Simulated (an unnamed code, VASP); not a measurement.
## Two plane-wave programs on MoS2

INCAR

```
SYSTEM = MoS2
ALGO = Normal ; DIPOL = 0.5 0.5 0.500
EDIFF = 1E-6 ; ENCUT = 520
GGA = PE ; IDIPOL = 3
ISIF = 2 ; ISMEAR = 0
IVDW = 12 ; LASPH = .TRUE.
LCHARG = .FALSE. ; LDIPOL = .TRUE.
LREAL = .FALSE. ; LWAVE = .FALSE.
NBANDS = 20 ; NELM = 80
PREC = Accurate ; SIGMA = 0.05
```

File KPOINTS:

```
k-points
0
G
  30 30 1
  0 0 0
```

Contents of POSCAR:

```
MoS2
1.0
    3.1546236326     -0.0000000029      0.0000000000
   -1.5773118138      2.7319842066      0.0000000000
    0.0000000000      0.0000000000     23.1355213657
S Mo
2 1
Direct
    0.6666666667      0.3333333333      0.4322357747
    0.6666666667      0.3333333333      0.5677642253
    0.3333333333      0.6666666667      0.4999991833
```

Input for the unnamed code:

```yaml
crystal:
  lattice:
    - [3.1546236326, -2.9e-09, 0.0]
    - [-1.5773118138, 2.7319842066, 0.0]
    - [0.0, 0.0, 23.1355213657]
  atoms:
    - { symbol: S, position: [0.6666666667, 0.3333333333, 0.4322357747] }
    - { symbol: Mo, position: [0.3333333333, 0.6666666667, 0.4999991833] }
    - { symbol: S, position: [0.6666666667, 0.3333333333, 0.5677642253] }
basis:
  ecutwfc: 420
  fft_grid_basis: typed
kpoints:
  mp_grid: { grid: [30, 30, 1] }
hamiltonian:
  xc: pbe
  dispersion: d3bj
scf:
  occupations: { method: gaussian, width: 0.05 }
output:
  forces: true
  eigenvalues: true
  band_densities:
    - { e_range: [-2.9, -2.1] }
    - { e_range: [-2.1, -1.5] }
    - { e_range: [-1.5, -1.15] }
    - { e_range: [-1.15, 0.0] }
    - { e_range: [0.0, 1.15] }
    - { e_range: [1.15, 1.5] }
    - { e_range: [1.5, 2.1] }
    - { e_range: [2.1, 2.7] }
  band_residual_tolerance: 1.0e-05
  write_potential: true
  elf: true
  write_density: true
  volumetric_format: npy
efield:
  axis: 3
  dipole_correction: true
  ramp_width: 0.04
checkpoint:
  read: start.run
  write: ck
  compress: false
  write_wavefunctions: false
  write_every: 100000
```

Alike in both runs: task single point; functional PBE; dispersion D3(BJ); k mesh 30 × 30 × 1; occupations gaussian, width 0.05 eV; no spin polarisation.

|  | VASP | unnamed code |
| --- | --- | --- |
| version | VASP 6.6.1 | unnamed code |
| potentials or method | VASP PAW PBE potentials, release 64 (S, Mo_sv) | scalar-relativistic, plane waves, PAW |
| plane-wave cutoff (eV) | 520 | 420 |
| valence electrons in the cell | 26 | 26 |

|  | VASP | unnamed code | unnamed code less VASP |
| --- | --- | --- | --- |
| gap on the k mesh at the Fermi level (eV) | 1.78 | 1.78 | -0.004 |
| rms of the force components (eV/Å) | 0.010 | 0.005 | -0.0058 |

Cost of the runs:

|  | unnamed code | VASP |
| --- | --- | --- |
| wall time | 36 s | not given |
| run on | 1 thread | 1 core |
| processor | Intel Xeon 6975P-C (Granite Rapids) | AMD EPYC 9R45 (Zen 5) |
| launch command | `dft run input.yaml --threads 1 --pin off --max-ram 2211MiB --backend cpu --events-out ev --progress --plain --runs-dir out` | `mpirun -np 1 vasp_std > vasp.out` |

Each run was timed once on a host shared with other jobs, which can slow it. A run may also have computed things that aren't shown. The unnamed code was a development build.
